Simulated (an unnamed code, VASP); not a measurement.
FeO in VASP and in the unnamed code

INCAR

```
PREC = Accurate
ENCUT = 600
EDIFF = 1E-6
ISMEAR = 0
SIGMA = 0.1
LREAL = F
LASPH = T
NELM = 120
ALGO = Normal
ISIF = 2
LWAVE = F
LCHARG = T
GGA = PS
LELF = T
LVHAR = T
NBANDS = 22
GGA_COMPAT = F
```

Contents of KPOINTS:

```
regular mesh
0
Gamma
  16 16 8
```

File POSCAR:

```
FeO
1.0
    2.8993687443      0.0000000000      0.0000000000
    1.4469882251      2.5508405485      0.0000000000
    0.1314258010      0.2229592213      5.0093512688
Fe O
2 2
Direct
    0.5000000000      0.5000000000      0.0000000000
    0.5000000000      0.5000000000      0.5000000000
    0.1637630000      0.1709330000      0.2557010000
    0.8362370000      0.8290670000      0.7442990000
```

Input for the unnamed code:

```yaml
crystal:
  lattice:
    - [2.8993687443, 0.0, 0.0]
    - [1.4469882251, 2.5508405485, 0.0]
    - [0.131425801, 0.2229592213, 5.0093512688]
  atoms:
    - { symbol: Fe, position: [0.5, 0.5, 0.0] }
    - { symbol: Fe, position: [0.5, 0.5, 0.5] }
    - { symbol: O, position: [0.163763, 0.170933, 0.255701] }
    - { symbol: O, position: [0.836237, 0.829067, 0.744299] }
basis:
  ecutwfc: 420
kpoints:
  mp_grid: { grid: [16, 16, 8] }
hamiltonian:
  xc: pbesol
scf:
  occupations: { method: gaussian, width: 0.1 }
  lower_state_search: "off"
output:
  forces: true
  stress: true
  eigenvalues: true
```

Alike in both runs: task single point; functional PBEsol; k mesh 16 × 16 × 8; occupations gaussian, width 0.1 eV; no spin polarisation.

|  | VASP | unnamed code |
| --- | --- | --- |
| version | VASP 6.6.1 | unnamed code |
| potentials or method | VASP PAW PBE potentials, release 64 (Fe, O) | scalar-relativistic, plane waves, PAW |
| plane-wave cutoff (eV) | 600 | 420 |
| valence electrons in the cell | 28 | 44 |

|  | VASP | unnamed code | unnamed code less VASP |
| --- | --- | --- | --- |
| gap on the k mesh at the Fermi level (eV) | none | none | - |
| pressure (GPa) | -25.6 | -26.2 | -0.69 |
| traceless stress, the component that is largest in VASP (GPa) | -2.94 | -3.01 | -0.066 |
| rms of the force components (eV/Å) | 0.020 | 0.023 | +0.0034 |

VASP's potentials were made for PBE, not for PBEsol. Atom by atom the forces differ by 0.006 eV/Å (rms over components). A gap of «none» marks a metal or a gap that the smearing closes. With one functional, cell and mesh, what is left measures potentials, basis and numerics. VASP's potentials hold 28 valence electrons a cell and the unnamed code's 44, so a difference there can come from the potentials and not from the codes.

How long it took:

- unnamed code: 57 s of wall time on 1 thread of an Arm Neoverse V1, started by `dft run input.yaml --threads 1 --pin off --max-ram 2560MiB --backend cpu --events-out ev --progress --plain --runs-dir out`.

Each run was timed once on a host shared with other jobs, which can slow it. A time includes anything else that the run computed. The unnamed code was a development build.
